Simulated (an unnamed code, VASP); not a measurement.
**MoPd3: VASP beside the unnamed code**

```
CELL_PARAMETERS angstrom
1.38417 0.79915 9.06268
-1.38417 0.79915 9.06268
0.00000 -1.59830 9.06268
ATOMIC_POSITIONS crystal
Pd 0.74806 0.74806 0.74806
Pd 0.50000 0.50000 0.50000
Pd 0.25194 0.25194 0.25194
Mo 0.00000 0.00000 0.00000
```

Alike in both runs: functional LDA; k mesh 11 × 11 × 11; occupations fermi-dirac, width 0.05 eV; no spin polarisation.

|  | VASP | unnamed code |
| --- | --- | --- |
| version | VASP 6.6.1 | unnamed code |
| potentials or method | VASP PAW LDA potentials, release 64 (Pd, Mo_sv), cutoff 520 eV | all-electron LAPW, scalar-relativistic |
| task | single point | band structure |

```tsv
	VASP	unnamed code	unnamed code less VASP
gap on the k mesh at the Fermi level (eV)	none	none	-
pressure (GPa)	-10.2	-10.7	-0.51
traceless stress, the component that is largest in VASP (GPa)	-0.62	-0.68	-0.053
rms of the force components (eV/Å)	0.029	0.039	+0.0095
```

LDA's correlation is that of Perdew and Zunger in VASP and of Perdew and Wang (1992) in the unnamed code. Atom by atom the forces differ by 0.010 eV/Å (rms over components). A gap of «none» marks a metal or a gap that the smearing closes. The unnamed code ran all-electron here, and VASP with PAW potentials.

Cost of the runs:

- unnamed code: 163 s of wall time on 2 threads of an Arm Neoverse V1, started by `dft run input.yaml --threads 2 --pin off --max-ram 8192MiB --backend cpu --events-out ev --progress --plain --runs-dir out`.

Each time is that of a single run on a shared host, so it is rough. A run may also have computed things that aren't shown. The unnamed code was a development build.
